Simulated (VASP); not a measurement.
# Sr (I4/mmm) in VASP: further runs

Runs on Sr. Level: LDA. Tasks: single point.

Program: VASP 6.6.1. These are calculated values, not measurements. Logs are shortened: lines on timing, memory, paths and dates and some standing lists are left out, and cuts for length are marked.

**1. The cell of the first run**

It takes space group I4/mmm (No. 139, tetragonal). The conventional cell has a = 4.303 Å, b = 4.303 Å, c = 6.024 Å, α = 90.00°, β = 90.00°, γ = 90.00°. Within 5.6 Å of Sr (site symmetry 4/mmm) lie 12 Sr at 4.28 to 4.30 Å.

**2. Single point, LDA (zz strain of -1 %)**

Input file INCAR:

```
SYSTEM = Sr
PREC     = Accurate       ! precision mode
ENCUT    = 520            ! plane-wave cutoff, eV
EDIFF    = 1E-6           ! SCF threshold, eV
ISMEAR   = -1             ! smearing method
SIGMA    = 0.08           ! smearing width, eV
LREAL    = .FALSE.        ! projectors in reciprocal space
LASPH    = .TRUE.         ! aspherical terms in the spheres
NELM     = 60             ! most SCF steps
ALGO     = Normal         ! electronic algorithm
ISIF     = 2              ! what is computed and relaxed
LWAVE    = .FALSE.        ! write WAVECAR
LCHARG   = .TRUE.         ! write CHGCAR
LELF     = .TRUE.         ! ELF
LVHAR    = .TRUE.       
NBANDS   = 11             ! bands
```

Input file KPOINTS:

```
Automatic mesh
0
G
  10 10 10
  0 0 0
```

Input file POSCAR:

```
Sr
1.0
    0.0000000000      3.0423500000      3.0119265000
    3.0423500000      0.0000000000      3.0119265000
    3.0423500000      3.0423500000      0.0000000000
Sr
1
Direct
    0.0000000000      0.0000000000      0.0000000000
```

Potentials or basis: VASP PAW LDA potentials, release 64 (Sr_sv).

Launch:

```bash
$ cat potpaw_LDA.64/Sr_sv/POTCAR > POTCAR
$ mpirun -np 1 vasp_std > vasp.out
```

OUTCAR:

```text
SYSTEM = Sr
   PREC = Accurate
   ENCUT = 520
   EDIFF = 1E-6
   ISMEAR = -1
   LREAL = .FALSE.
   LASPH = .TRUE.
   NELM = 60
   ISIF = 2

 ion  position               nearest neighbor table
   1  0.000  0.000  0.000-

  LATTYP: Found a body centered tetragonal cell.
 ALAT       =     4.3025326315
 C/A-ratio  =     1.4000714267

  Lattice vectors:

 A1 = (   0.0000000000,  -3.0423500000,  -3.0119265000)
 A2 = (   0.0000000000,   3.0423500000,  -3.0119265000)
 A3 = (   3.0423500000,   0.0000000000,   3.0119265000)

Analysis of symmetry for initial positions (statically):
=====================================================================
 Subroutine PRICEL returns:
 Original cell was already a primitive cell.

 Routine SETGRP: Setting up the symmetry group for a
 body centered tetragonal supercell.

 Subroutine GETGRP returns: Found 16 space group operations
 (whereof 16 operations were pure point group operations)
 out of a pool of 16 trial point group operations.

The static configuration has the point symmetry D_4h.

Analysis of symmetry for dynamics (positions and initial velocities):
=====================================================================
 Subroutine PRICEL returns:
 Original cell was already a primitive cell.

 Routine SETGRP: Setting up the symmetry group for a
 body centered tetragonal supercell.

 Subroutine GETGRP returns: Found 16 space group operations
 (whereof 16 operations were pure point group operations)
 out of a pool of 16 trial point group operations.

The dynamic configuration has the point symmetry D_4h.

 Subroutine INISYM returns: Found 16 space group operations
 (whereof 16 operations are pure point group operations),
 and found     1 'primitive' translations

----------------------------------------------------------------------------------------

                                     Primitive cell

  volume of cell :      55.7561

  direct lattice vectors                    reciprocal lattice vectors
     0.000000000  3.042350000  3.011926500    -0.164346640  0.164346640  0.166006707
     3.042350000  0.000000000  3.011926500     0.164346640 -0.164346640  0.166006707
     3.042350000  3.042350000  0.000000000     0.164346640  0.164346640 -0.166006707

  length of vectors
     4.281074020  4.281074020  4.302532631     0.285618387  0.285618387  0.285618387

  position of ions in fractional coordinates (direct lattice)
     0.000000000  0.000000000  0.000000000

  ion indices of the primitive-cell ions
   primitive index   ion index
                 1           1

----------------------------------------------------------------------------------------

 KPOINTS: Automatic mesh

Automatic generation of k-mesh.
 Grid dimensions read from file:
 generate k-points for:   10   10   10

 Generating k-lattice:

  Cartesian coordinates                     Fractional coordinates (reciprocal lattice)
    -0.016434664  0.016434664  0.016600671     0.100000000  0.000000000  0.000000000
     0.016434664 -0.016434664  0.016600671     0.000000000  0.100000000  0.000000000
     0.016434664  0.016434664 -0.016600671    -0.000000000 -0.000000000  0.100000000

  Length of vectors
     0.028561839  0.028561839  0.028561839

  Shift w.r.t. Gamma in fractional coordinates (k-lattice)
     0.000000000  0.000000000  0.000000000

 Subroutine IBZKPT returns following result:
 ===========================================

 Found    102 irreducible k-points:

 Following reciprocal coordinates:
            Coordinates               Weight
  0.000000  0.000000  0.000000      1.000000
  0.100000  0.000000  0.000000      8.000000
  0.200000  0.000000  0.000000      8.000000
  0.300000  0.000000  0.000000      8.000000
  0.400000  0.000000  0.000000      8.000000
  0.500000  0.000000  0.000000      4.000000
[... 16 lines left out ...]
  0.300000  0.300000  0.000000      2.000000
  0.400000  0.300000  0.000000      8.000000
 [... further k-points ...]
   k-points           NKPTS =    102   k-points in BZ     NKDIM =    102   number of bands    NBANDS=     11
   number of dos      NEDOS =    301   number of ions     NIONS =      1
   total plane-waves  NPLWV =  32768
   dimension x,y,z NGX =    32 NGY =   32 NGZ =   32
   dimension x,y,z NGXF=    64 NGYF=   64 NGZF=   64
   ions per type =               1
   NGX,Y,Z   is equivalent  to a cutoff of  12.43, 12.43, 12.36 a.u.
   NGXF,Y,Z  is equivalent  to a cutoff of  24.85, 24.85, 24.73 a.u.
 SYSTEM =  Sr
   PREC   = accura    normal or accurate (medium, high low for compatibility)
   ISTART =      0    job   : 0-new  1-cont  2-samecut
   ICHARG =      2    charge: 1-file 2-atom 10-const
   ISPIN  =      1    spin polarized calculation?
   LNONCOLLINEAR =      F non collinear calculations
   LSORBIT =      F    spin-orbit coupling
   LASPH  =      T    aspherical Exc in radial PAW
   ENCUT  =  520.0 eV  38.22 Ry    6.18 a.u.   7.96  7.96  8.00*2*pi/ulx,y,z
   NELM   =     60;   NELMIN=  2; NELMDL= -5     # of ELM steps
   EDIFF  = 0.1E-05   stopping-criterion for ELM
   LREAL  =      F    real-space projection
   EDIFFG = 0.1E-04   stopping-criterion for IOM
   NSW    =      0    number of steps for IOM
   IBRION =     -1    ionic relax: 0-MD 1-quasi-New 2-CG
   NFREE  =      0    steps in history (QN), initial steepest desc. (CG)
   ISIF   =      2    stress and relaxation
   ISYM   =      2    0-nonsym 1-usesym 2-fastsym
   POTIM  = 0.5000    time-step for ionic-motion
   TEBEG  =    0.0;   TEEND  =   0.0 temperature during run
   PSTRESS=    0.0 pullay stress
   NELECT =      10.0000    total number of electrons
   NUPDOWN=      -1.0000    fix difference up-down
   EMIN   =  10.00;   EMAX   =-10.00  energy-range for DOS
   EFERMI =   0.00;   METHOD = LEGACY
   ISMEAR =    -1;   SIGMA  =   0.08  broadening in eV -4-tet -1-fermi 0-gaus
   EFERMI_NEDOS =   21; number of points for ismear=-14 and -15
   IALGO  =     38    algorithm
   IMIX   =      4    mixing-type and parameters
     AMIX     =   0.40;   BMIX     =  1.00
     AMIX_MAG =   1.60;   BMIX_MAG =  1.00
  volume/ion in A,a.u.               =      55.76       376.26
  Fermi-wavevector in a.u.,A,eV,Ry     =   0.923231  1.744654 11.597012  0.852356
  Thomas-Fermi vector in A             =   2.048845
   LORBIT       =      0    0 simple, 1 ext, 2 COOP (PROOUT), +10 PAW based schemes
   GGA     = CA    functional components
   LHFCALC =     F    Hartree Fock is set to
   AEXX    =    0.0000 exact exchange contribution
   IVDW    =     0    specifies the selected vdW correction
   LEPSILON=     F    determine dielectric tensor
   LRPA    =     F    only Hartree local field effects (RPA)
 non-spin polarized calculation
  energy-cutoff  :      520.00
  volume of cell :       55.76
 maximum number of plane-waves:      1524
   NGX = 15   NGY = 15   NGZ = 15

 number of electron      10.0000000 magnetization

 Free energy of the ion-electron system (eV)
  ---------------------------------------------------
  ext. energy  EPLUGINS =         0.00000000
  ---------------------------------------------------
  free energy    TOTEN  =        -1.87330611 eV

  energy without entropy =       -1.84548052  energy(sigma->0) =       -1.85939331

 E-fermi :   1.3791     XC(G=0):  -7.5142

 val. band max:        1.3687597904   @ k =  -0.3000   0.4000   0.1000
 cond. band min:       1.3868905239   @ k =  -0.4000   0.3000   0.0000
 fundamental gap:      0.0181307335
 Fermi energy:         1.3790708163

 k-point     1 :       0.0000    0.0000    0.0000
  band No.  band energies     occupation
      1     -35.1136      2.00000
      2     -17.0993      2.00000
      3     -17.0993      2.00000
      4     -17.0985      2.00000
      5      -2.2665      2.00000
      6       3.5800      0.00000
      7       3.5800      0.00000
      8       3.6327      0.00000
      9       4.9851      0.00000
     10       5.0672      0.00000
     11       8.5084      0.00000

 k-point     2 :       0.1000    0.0000    0.0000
  band No.  band energies     occupation
      1     -35.1123      2.00000
      2     -17.1178      2.00000
      3     -17.1019      2.00000
      4     -17.1012      2.00000
      5      -2.1070      2.00000
      6       3.3677      0.00000
      7       3.6519      0.00000
      8       3.6902      0.00000
      9       4.8993      0.00000
     10       4.9734      0.00000
     11       8.8961      0.00000

 k-point     3 :       0.2000    0.0000    0.0000
  band No.  band energies     occupation
      1     -35.1089      2.00000
      2     -17.1664      2.00000
      3     -17.1089      2.00000
      4     -17.1075      2.00000
      5      -1.6507      2.00000
      6       2.8614      0.00000
      7       3.7481      0.00000
      8       3.7979      0.00000
      9       4.8542      0.00000
     10       4.9004      0.00000
     11       8.5796      0.00000

 k-point     4 :       0.3000    0.0000    0.0000
  band No.  band energies     occupation
      1     -35.1048      2.00000
      2     -17.2256      2.00000
      3     -17.1175      2.00000
      4     -17.1152      2.00000
      5      -0.9697      2.00000
      6       2.3049      0.00002
      7       3.6503      0.00000
      8       3.7143      0.00000
      9       5.1942      0.00000
     10       5.2047      0.00000
     11       7.6960      0.00000
[... 239 lines left out ...]
 k-point    22 :      -0.2000    0.2000    0.0000
  band No.  band energies     occupation
      1     -35.1034      2.00000
      2     -17.2143      2.00000
      3     -17.1527      2.00000
      4     -17.1168      2.00000
      5      -0.7289      2.00000
      6       2.3990      0.00001
      7       3.1023      0.00000
      8       4.1151      0.00000
      9       4.4048      0.00000
     10       5.8835      0.00000
     11       8.0520      0.00000

 k-point    23 :       0.3000    0.3000    0.0000
  band No.  band energies     occupation
      1     -35.1016      2.00000
      2     -17.2199      2.00000
      3     -17.1467      2.00000
      4     -17.1467      2.00000
      5      -0.5394      2.00000
      6       2.1610      0.00011
      7       3.0609      0.00000
      8       4.5626      0.00000
      9       4.5626      0.00000
     10       5.6312      0.00000
     11       9.1719      0.00000

 k-point    24 :       0.4000    0.3000    0.0000
  band No.  band energies     occupation
      1     -35.0989      2.00000
      2     -17.2455      2.00000
      3     -17.1603      2.00000
      4     -17.1549      2.00000
      5       0.0233      2.00000
      6       1.9437      0.00172
      7       2.7045      0.00000
      8       4.7028      0.00000
      9       5.0560      0.00000
     10       5.9553      0.00000
     11       7.5836      0.00000

 [... further k-points ...]

------------------------ aborting loop because EDIFF is reached ----------------------------------------

  FORCE on cell =-STRESS in cart. coord.  units (eV):
  Direction    XX          YY          ZZ          XY          YZ          ZX
  --------------------------------------------------------------------------------------
  -------------------------------------------------------------------------------------
  Total       -0.5187543     -0.5187543     -0.5029291      0.0000000      0.0000000     -0.0000000
  in kB      -14.9066328    -14.9066328    -14.4518890      0.0000000      0.0000000     -0.0000000
  external PRESSURE =     -14.7550516 kB  Pullay stress =       0.0000000 kB

 VOLUME and BASIS-vectors are now :
 -----------------------------------------------------------------------------
  energy-cutoff  :      520.00
  volume of cell :       55.76
      direct lattice vectors                 reciprocal lattice vectors
     0.000000000  3.042350000  3.011926500    -0.164346640  0.164346640  0.166006707
     3.042350000  0.000000000  3.011926500     0.164346640 -0.164346640  0.166006707
     3.042350000  3.042350000  0.000000000     0.164346640  0.164346640 -0.166006707

 POSITION                                       TOTAL-FORCE (eV/Angst)
 -----------------------------------------------------------------------------------
      0.00000      0.00000      0.00000         0.000000     -0.000000      0.000000
 -----------------------------------------------------------------------------------
    total drift:                                0.000000      0.000000     -0.000000

  FREE ENERGIE OF THE ION-ELECTRON SYSTEM (eV)
  ---------------------------------------------------
  free  energy   TOTEN  =        -1.8733061062 eV

  energy  without entropy=       -1.8454805162  energy(sigma->0) =       -1.85939331
```

It took 15 s on 1 thread of Intel Xeon 6975P-C (Granite Rapids), shared host; peak memory 0.19 GiB.

Results:

| Property | Result |
| --- | --- |
| Free energy | -1.8733 eV |
| Pressure | -1.5 GPa |
| Band gap on the k mesh | zero (bands 5 and 6 overlap by 0.05 eV) |

Levels at points of the mesh, in eV from the Fermi level:
| k point | band 2 | band 3 | band 4 | band 5 | band 6 | band 7 | band 8 | band 9 |
| --- | --- | --- | --- | --- | --- | --- | --- | --- |
| (0.00, 0.00, 0.00) | -18.48 | -18.48 | -18.48 | -3.65 | 2.20 | 2.20 | 2.25 | 3.61 |
| (0.50, 0.00, 0.00) | -18.67 | -18.51 | -18.50 | -1.17 | 0.11 | 2.04 | 2.11 | 4.65 |
| (0.50, 0.50, 0.00) | -18.66 | -18.55 | -18.55 | -0.64 | 0.28 | 1.12 | 4.67 | 4.97 |
| (0.50, 0.00, 0.50) | -18.66 | -18.55 | -18.55 | -0.66 | 0.30 | 1.03 | 4.68 | 4.94 |

Caveat: the cell differs from its parent crystal (zz strain of -1 %).

**3. Single point, LDA (equal xx and yy strain of -2 %)**

Input file INCAR:

```
ALGO = Normal ; EDIFF = 1E-6
ENCUT = 520 ; ISIF = 2
ISMEAR = -1 ; LASPH = True
LCHARG = True ; LELF = True
LREAL = False ; LVHAR = True
LWAVE = False ; NBANDS = 11
NELM = 60 ; PREC = Accurate
SIGMA = 0.08
```

Input file KPOINTS:

```
k-points
0
Gamma
  10 10 10
```

Input file POSCAR:

```
Sr
1.0
    0.0000000000      2.9815030000      3.0423500000
    2.9815030000      0.0000000000      3.0423500000
    2.9815030000      2.9815030000      0.0000000000
Sr
1
Direct
    0.0000000000      0.0000000000      0.0000000000
```

Potentials or basis: VASP PAW LDA potentials, release 64 (Sr_sv).

Launch:

```bash
$ cat potpaw_LDA.64/Sr_sv/POTCAR > POTCAR
$ mpirun -np 1 vasp_std > vasp.out
```

OUTCAR:

```text
EDIFF = 1E-6
   ENCUT = 520
   ISIF = 2
   ISMEAR = -1
   LASPH = True
   LREAL = False
   NELM = 60
   PREC = Accurate

 ion  position               nearest neighbor table
   1  0.000  0.000  0.000-

  LATTYP: Found a body centered tetragonal cell.
 ALAT       =     4.2164819789
 C/A-ratio  =     1.4430750636

  Lattice vectors:

 A1 = (  -2.9815030000,   0.0000000000,   3.0423500000)
 A2 = (   2.9815030000,   0.0000000000,   3.0423500000)
 A3 = (   0.0000000000,   2.9815030000,  -3.0423500000)

[... 512 lines left out ...]
     11       7.8615      0.00000

 [... further k-points ...]

------------------------ aborting loop because EDIFF is reached ----------------------------------------

  FORCE on cell =-STRESS in cart. coord.  units (eV):
  Direction    XX          YY          ZZ          XY          YZ          ZX
  --------------------------------------------------------------------------------------
  -------------------------------------------------------------------------------------
  Total       -0.3947102     -0.3947102     -0.4318780      0.0000000      0.0000000      0.0000000
  in kB      -11.6917427    -11.6917427    -12.7926936      0.0000000      0.0000000      0.0000000
  external PRESSURE =     -12.0587263 kB  Pullay stress =       0.0000000 kB

 VOLUME and BASIS-vectors are now :
 -----------------------------------------------------------------------------
  energy-cutoff  :      520.00
  volume of cell :       54.09
      direct lattice vectors                 reciprocal lattice vectors
     0.000000000  2.981503000  3.042350000    -0.167700653  0.167700653  0.164346640
     2.981503000  0.000000000  3.042350000     0.167700653 -0.167700653  0.164346640
     2.981503000  2.981503000  0.000000000     0.167700653  0.167700653 -0.164346640

 POSITION                                       TOTAL-FORCE (eV/Angst)
 -----------------------------------------------------------------------------------
      0.00000      0.00000      0.00000         0.000000     -0.000000      0.000000
 -----------------------------------------------------------------------------------
    total drift:                                0.000000      0.000000      0.000000

  FREE ENERGIE OF THE ION-ELECTRON SYSTEM (eV)
  ---------------------------------------------------
  free  energy   TOTEN  =        -1.8870315011 eV

  energy  without entropy=       -1.8599717333  energy(sigma->0) =       -1.87350162
```

Run time: 32 s. Hardware: 1 thread of Intel Xeon 8481C, shared host; peak memory 0.19 GiB.

Results:

```yaml
Free_energy: -1.8870 eV
Pressure: -1.2 GPa
Band_gap_on_the_k_mesh: zero (bands 5 and 6 overlap by 0.04 eV)
```

Stress tensor (GPa, compression positive):
```
-1.17  0.00  0.00
 0.00 -1.17  0.00
 0.00  0.00 -1.28
```

Levels at points of the mesh, in eV from the Fermi level:
```csv
k point,band 1,band 2,band 3,band 4,band 5,band 6,band 7,band 8,band 9,band 10
"(0.00, 0.00, 0.00)",-36.44,-18.42,-18.42,-18.42,-3.69,2.18,2.29,2.29,3.64,3.81
"(0.50, 0.00, 0.00)",-36.42,-18.63,-18.45,-18.44,-1.19,0.14,2.03,2.17,4.75,4.82
"(0.50, 0.50, 0.00)",-36.42,-18.62,-18.49,-18.49,-0.73,0.29,1.01,4.81,5.10,5.10
"(0.50, 0.00, 0.50)",-36.41,-18.62,-18.50,-18.49,-0.67,0.25,1.18,4.78,5.03,5.16
```

Caveat: the cell differs from its parent crystal (equal xx and yy strain of -2 %).

**4. Single point, LDA (zz strain of +1 %)**

Input file INCAR:

```
SYSTEM = Sr
ALGO = Normal ; EDIFF = 1E-6
ENCUT = 520 ; ISIF = 2
ISMEAR = -1 ; LASPH = .True.
LCHARG = .False. ; LREAL = .False.
LWAVE = .False. ; NBANDS = 11
NELM = 100 ; PREC = Accurate
SIGMA = 0.08
```

Input file KPOINTS:

```
k-points
0
Gamma
  10 10 10
  0 0 0
```

Input file POSCAR:

```
Sr
1.0
    0.0000000000      3.0423500000      3.0727735000
    3.0423500000      0.0000000000      3.0727735000
    3.0423500000      3.0423500000      0.0000000000
Sr
1
Direct
    0.0000000000      0.0000000000      0.0000000000
```

Launch:

```bash
$ cat potpaw_LDA.64/Sr_sv/POTCAR > POTCAR
$ mpirun -np 1 vasp_std > vasp.out
```

It took 25 s on 1 thread of Intel Xeon (Emerald Rapids), shared host; peak memory 0.19 GiB.

Results (log left out):

| Item | Value |
| --- | --- |
| Free energy | -1.8624 eV |
| Pressure | -1.6 GPa |
| Band gap on the k mesh | zero (bands 5 and 6 overlap by 0.05 eV) |

Levels at points of the mesh, in eV from the Fermi level:
| k point | band 2 | band 3 | band 4 | band 5 | band 6 | band 7 | band 8 | band 9 |
| --- | --- | --- | --- | --- | --- | --- | --- | --- |
| (0.00, 0.00, 0.00) | -18.52 | -18.52 | -18.52 | -3.61 | 2.16 | 2.22 | 2.22 | 3.55 |
| (0.50, 0.00, 0.00) | -18.70 | -18.55 | -18.54 | -1.16 | 0.09 | 2.03 | 2.09 | 4.58 |
| (0.50, 0.50, 0.00) | -18.69 | -18.58 | -18.58 | -0.65 | 0.32 | 0.97 | 4.61 | 4.88 |
| (0.50, 0.00, 0.50) | -18.69 | -18.59 | -18.58 | -0.62 | 0.31 | 1.05 | 4.60 | 4.86 |

Caveat: the cell differs from its parent crystal (zz strain of +1 %).

**5. Overview**

```csv
cell,gap on the mesh (eV),pressure (GPa)
"a = 4.281, b = 4.281, c = 4.303 Å, angles 59.8, 59.8, 60.3°, 1 atom",none,-1.5
"a = 4.260, b = 4.260, c = 4.216 Å, angles 60.3, 60.3, 59.3°, 1 atom",none,-1.2
"a = 4.324, b = 4.324, c = 4.303 Å, angles 60.2, 60.2, 59.7°, 1 atom",none,-1.6
```

Alike in all rows: task single point; level LDA; potentials or basis VASP PAW LDA potentials, release 64 (Sr_sv); no spin polarisation; k mesh 10 × 10 × 10; cutoff (eV) 520; smearing fermi-dirac 0.08 eV.

Absolute energies hang on the potentials; compare differences alone.
